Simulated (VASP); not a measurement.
Wanted: the native input for a VASP 6.6.1 run.

| Property | Result |
| --- | --- |
| Task | relaxation of cell and atoms |
| Functional | PBE |
| Potentials or basis | VASP PAW PBE potentials, release 64 (Zr_sv, B) |
| Cutoff | 500 eV |
| k mesh | 8 × 8 × 4 |
| Occupations | gaussian, width 0.2 eV |
| Spin | no spin polarisation |
| Dipole correction | no |
| Further INCAR settings | ALGO = Normal; EDIFF = 1e-07; IBRION = 2; EDIFFG = -0.08; NSW = 36; ISIF = 3 |

The structure of ZrB2 lies in POSCAR:

```
ZrB2
1.0
    2.5167706600      0.0000000000      0.0000000000
    0.0000000000      2.5167706600      0.0000000000
    0.0000000000      0.0000000000      5.2851842200
Zr B
1 2
Direct
    0.5000000000      0.5000000000      0.5000000000
    0.0000000000      0.0000000000      0.5000000000
    0.0000000000      0.0000000000      0.0000000000
```

The cell was generated, and may not be a known phase.

The input as run:

INCAR

```
SYSTEM = ZrB2
PREC     = Accurate       ! precision mode
ENCUT    = 500            ! plane-wave cutoff, eV
EDIFF    = 1E-7           ! SCF threshold, eV
ISMEAR   = 0              ! smearing method
SIGMA    = 0.2            ! smearing width, eV
LREAL    = .False.        ! projectors in reciprocal space
LASPH    = .True.         ! aspherical terms in the spheres
NELM     = 120            ! most SCF steps
ALGO     = Normal         ! electronic algorithm
ISIF     = 3              ! what is computed and relaxed
LWAVE    = .False.        ! write WAVECAR
LCHARG   = .False.        ! write CHGCAR
GGA      = PE             ! functional
IBRION   = 2              ! ionic algorithm
NSW      = 36             ! ionic steps
EDIFFG   = -0.08          ! ionic threshold
GGA_COMPAT= .False.      
NELMIN   = 4
```

KPOINTS

```
Automatic mesh
0
Gamma
  8 8 4
  0 0 0
```

Potentials or basis: VASP PAW PBE potentials, release 64 (Zr_sv, B).

Launch:

```bash
$ cat potpaw_PBE.64/Zr_sv/POTCAR potpaw_PBE.64/B/POTCAR > POTCAR
$ mpirun -np 1 vasp_std > vasp.out
```

Results of the run:

```
Relaxed volume                        : 12.17 Å³/atom
Relaxed cell                          : a = 3.381 Å, b = 3.381 Å, c = 3.193 Å, α = 90.00°, β = 90.00°, γ = 90.00°
Space group after relaxing (to 0.1 Å) : P4/mmm (No. 123)
Pressure after relaxing               : 0.1 GPa
Band gap on the k mesh                : zero (bands 9 and 10 overlap by 2.01 eV)
```

Caveat: a cell axis changed by over 15 % at a fixed basis, so the end point is rough.

Run time: 2.8 min on 1 thread of Intel Xeon 8481C, on a shared host, peak memory 0.16 GiB.
